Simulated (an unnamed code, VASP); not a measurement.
**Ge2TeO3: VASP beside the unnamed code**

Contents of INCAR:

```
SYSTEM = Ge2TeO3
  PREC = Accurate
  ENCUT = 520
  EDIFF = 1E-7
  ISMEAR = 0
  SIGMA = 0.1
  LREAL = .FALSE.
  LASPH = .TRUE.
  NELM = 100
  ALGO = Normal
  ISIF = 2
  LWAVE = .FALSE.
  LCHARG = .TRUE.
  GGA = PE
  LELF = .TRUE.
  LVHAR = .TRUE.
  NBANDS = 35
```

KPOINTS

```
Automatic mesh
0
G
  4 4 4
  0 0 0
```

File POSCAR:

```
Ge2TeO3
1.0
    4.4148477300      0.0000000000      0.0000000000
    0.0000000000      4.4148477300      0.0000000000
    0.0000000000      0.0000000000      5.8175235500
Ge Te O
2 1 3
Direct
    0.5000000000      0.0000000000      0.0000000000
    0.0000000000      0.5000000000      0.0000000000
    0.5000000000      0.5000000000      0.0000000000
    0.5000000000      0.0000000000      0.5000000000
    0.0000000000      0.5000000000      0.5000000000
    0.0000000000      0.0000000000      0.5000000000
```

Input for the unnamed code:

```yaml
crystal:
  lattice:
    - [4.41484773, 0.0, 0.0]
    - [0.0, 4.41484773, 0.0]
    - [0.0, 0.0, 5.81752355]
  atoms:
    - { symbol: Ge, position: [0.5, 0.0, 0.0] }
    - { symbol: Ge, position: [0.0, 0.5, 0.0] }
    - { symbol: Te, position: [0.5, 0.5, 0.0] }
    - { symbol: O, position: [0.5, 0.0, 0.5] }
    - { symbol: O, position: [0.0, 0.5, 0.5] }
    - { symbol: O, position: [0.0, 0.0, 0.5] }
basis:
  ecutwfc: 420
kpoints:
  mp_grid: { grid: [4, 4, 4] }
hamiltonian:
  xc: pbe
scf:
  occupations: { method: gaussian, width: 0.1 }
  lower_state_search: "off"
output:
  forces: true
  stress: true
  eigenvalues: true
```

Alike in both runs: task single point; functional PBE; k mesh 4 × 4 × 4; occupations gaussian, width 0.1 eV; no spin polarisation.

|  | VASP | unnamed code |
| --- | --- | --- |
| version | VASP 6.6.1 | unnamed code |
| potentials or method | VASP PAW PBE potentials, release 64 (Ge_d, Te, O) | scalar-relativistic, plane waves, PAW |
| plane-wave cutoff (eV) | 520 | 420 |
| valence electrons in the cell | 52 | 62 |

The unnamed code gave:

* gap on the k mesh at the Fermi level (eV): none
* pressure (GPa): 23.6
* traceless stress, the component that is largest in VASP (GPa): -43.30

Which values does VASP return?

gap on the k mesh at the Fermi level (eV): none; pressure (GPa): 23.5; traceless stress, the component that is largest in VASP (GPa): -43.36.

A gap of «none» marks a metal or a gap that the smearing closes. VASP's potentials hold 52 valence electrons a cell and the unnamed code's 62, so a difference there can come from the potentials and not from the codes.

Spin-orbit coupling is off throughout.

Run times:

- unnamed code: 5.9 s of wall time on 1 thread of an Intel Xeon Platinum 8488C (Sapphire Rapids), started by `dft run input.yaml --threads 1 --pin off --max-ram 2560MiB --backend cpu --events-out ev --progress --plain --runs-dir out`.

Each run was timed once on a shared host, so it is rough. A run may also have computed things that aren't shown. The unnamed code was a development build. These times show the scale of the cost.
